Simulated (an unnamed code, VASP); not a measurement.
## GaP: VASP beside the unnamed code

```
Ga P
1.0
     0.02180    2.72005    2.69825
     2.72005    0.02180    2.69825
     2.74185    2.74185    0.00000
Ga P
1 1
Direct
  0.00112 0.00112 0.99888
  0.24888 0.24888 0.25112
```

Change from the starting cell: strained cell.

Alike in both runs: functional r2SCAN; k mesh 8 × 8 × 8; occupations gaussian, width 0.02 eV; no spin polarisation.

The unnamed code relaxed the structure, and its values are those at the end. VASP's run is a single point on that final structure, the one shown.

```csv
,VASP,unnamed code
version,VASP 6.6.1,unnamed code
potentials or method,"VASP PAW PBE potentials, release 64 (Ga_d, P), cutoff 550 eV","scalar-relativistic, plane waves, PAW"
valence electrons in the cell,18,18
```

|  | VASP | unnamed code | unnamed code less VASP |
| --- | --- | --- | --- |
| gap on the k mesh at the Fermi level (eV) | 1.72 | 1.72 | -0.005 |
| least direct gap on the mesh (eV) | 2.40 | 2.42 | +0.022 |
| pressure (GPa) | 1.2 | 1.3 | +0.05 |

VASP's potentials were made for PBE, not for r2SCAN. The unnamed code's warnings: stress scf threshold loose.

Cost of the runs:

|  | VASP | unnamed code |
| --- | --- | --- |
| wall time | not given | 10 s |
| run on | 1 core | 4 threads |
| processor | Intel Xeon Platinum 8559C (Emerald Rapids) | AMD EPYC 7R13 (Zen 3) |
| launch command | `mpirun -np 1 vasp_std > vasp.out` | `dft run input.yaml --threads 4 --pin off --max-ram 8192MiB --backend cpu --events-out ev --progress --plain --runs-dir out` |

Each run was timed once on a shared host, so it is rough. The unnamed code's time covers its whole relaxation, of 4 steps. The unnamed code was a development build.
